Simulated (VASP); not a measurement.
Wanted: the native input for a VASP 6.6.1 run.

```
Task                   : relaxation of cell and atoms
Functional             : PBE
Potentials or basis    : VASP PAW PBE potentials, release 64 (Dy, Hf_pv)
Cutoff                 : 690 eV
k mesh                 : 10 × 10 × 10
Occupations            : gaussian, width 0.1 eV
Spin                   : no spin polarisation
Dipole correction      : no
Second try             : not_converged
Further INCAR settings : ALGO = All; EDIFF = 1e-07; IBRION = 2; EDIFFG = -0.01; NSW = 100; ISIF = 3
```

The structure of Dy3Hf lies in POSCAR:

```
Dy3Hf
1.0
    4.8226526166      0.0000000000      0.0000000000
    0.0000000000      4.8226526166      0.0000000000
    0.0000000000      0.0000000000      4.8226526166
Dy Hf
3 1
Direct
    0.0000000000      0.5000000000      0.5000000000
    0.5000000000      0.5000000000      0.0000000000
    0.5000000000      0.0000000000      0.5000000000
    0.0000000000      0.0000000000      0.0000000000
```

The cell was generated, and may not be a known phase.

The input as run:

INCAR

```
SYSTEM = Dy3Hf
PREC = Accurate ; ENCUT = 690
EDIFF = 1E-7 ; ISMEAR = 0
SIGMA = 0.1 ; LREAL = .False.
LASPH = .True. ; NELM = 300
ALGO = All ; ISIF = 3
LWAVE = .False. ; LCHARG = .False.
GGA = PE ; IBRION = 2
NSW = 100 ; EDIFFG = -0.01
GGA_COMPAT = .False. ; NELMIN = 4
LMAXMIX = 6 ; ISEARCH = 1
KPAR = 4
```

KPOINTS

```
Automatic mesh
0
Gamma
  10 10 10
  0 0 0
```

Potentials or basis: VASP PAW PBE potentials, release 64 (Dy, Hf_pv).

The run is started by

```bash
$ cat potpaw_PBE.64/Dy/POTCAR potpaw_PBE.64/Hf_pv/POTCAR > POTCAR
$ mpirun -np 4 vasp_std > vasp.out
```

Results of the run:

| Quantity | Value |
| --- | --- |
| Relaxed volume | 26.66 Å³/atom |
| Relaxed cell | a = 4.742 Å, b = 4.742 Å, c = 4.742 Å, α = 90.00°, β = 90.00°, γ = 90.00° |
| Space group after relaxing (to 0.1 Å) | Pm-3m (No. 221) |
| Energy gained by relaxing | 7.5 meV/atom |
| Ionic steps | 3 |
| Pressure after relaxing | 0.0 GPa |
| Band gap on the k mesh | zero (bands 35 and 36 overlap by 0.11 eV) |

Caveat: spin-orbit coupling is left out, which moves the levels of the heavy elements; semilocal functionals describe open f shells poorly, which spoils levels, moments and volumes.

Wall time 42 min on 4 MPI ranks on Intel(R) Xeon(R) 6975P-C (Granite Rapids), with other jobs on the host, peak memory 0.9 GiB a rank.
